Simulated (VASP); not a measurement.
Set up this calculation in VASP 6.6.1, as the native input.

* Task: single point
* Functional: PBE
* Potentials or basis: VASP PAW PBE potentials, release 64 (Zr_sv, Ta_pv, N)
* Cutoff: 600 eV
* k mesh: 3 × 3 × 3
* Occupations: gaussian, width 0.15 eV
* Spin: no spin polarisation
* Dipole correction: no
* Further INCAR settings: ALGO = Normal; EDIFF = 1e-06; NBANDS = 42

The structure of ZrTa3N4 lies in POSCAR:

```
ZrTa3N4
1.0
    3.1239304135      1.8036020663      2.6307103839
   -3.1239304135      1.8036020663      2.6307103839
    0.0000000000     -3.6072041292      2.6307103862
Zr Ta N
1 3 4
Direct
    0.5000000000      0.5000000000      0.5000000000
    0.0000000000      0.0000000000      0.5000000000
    0.5000000000      0.0000000000      0.0000000000
    0.0000000000      0.5000000000      0.0000000000
    0.0000000000      0.0000000000      0.0000000000
    0.5000000000      0.5000000000      0.0000000000
    0.0000000000      0.5000000000      0.5000000000
    0.5000000000      0.0000000000      0.5000000000
```

The cell was generated, and may not be a known phase.

One way to write it, as run:

INCAR

```
SYSTEM = ZrTa3N4
PREC = Accurate ; ENCUT = 600
EDIFF = 1E-6 ; ISMEAR = 0
SIGMA = 0.15 ; LREAL = .False.
LASPH = .True. ; NELM = 120
ALGO = Normal ; ISIF = 2
LWAVE = .False. ; LCHARG = .True.
GGA = PE ; LELF = .True.
LVHAR = .True. ; NBANDS = 42
GGA_COMPAT = .False.
```

KPOINTS

```
regular mesh
0
Gamma
  3 3 3
  0 0 0
```

Potentials or basis: VASP PAW PBE potentials, release 64 (Zr_sv, Ta_pv, N).

Command:

```sh
$ cat potpaw_PBE.64/Zr_sv/POTCAR potpaw_PBE.64/Ta_pv/POTCAR potpaw_PBE.64/N/POTCAR > POTCAR
$ mpirun -np 1 vasp_std > vasp.out
```

It gave:

The pressure is 0.3 GPa. The band gap on the k mesh is zero (an odd number of electrons rules out a gap without spin polarisation).

Caveat: the k points lie up to 0.47 Å⁻¹ apart, too coarse for converged energies and pressures of a metal; spin-orbit coupling is left out, which moves the levels of the heavy elements; an odd number of electrons without spin polarisation forces a metal; a magnetic or distorted state may lie lower.

It took 41 s on 1 thread of Intel Xeon 8481C, with other jobs on the host, peak memory 0.21 GiB.
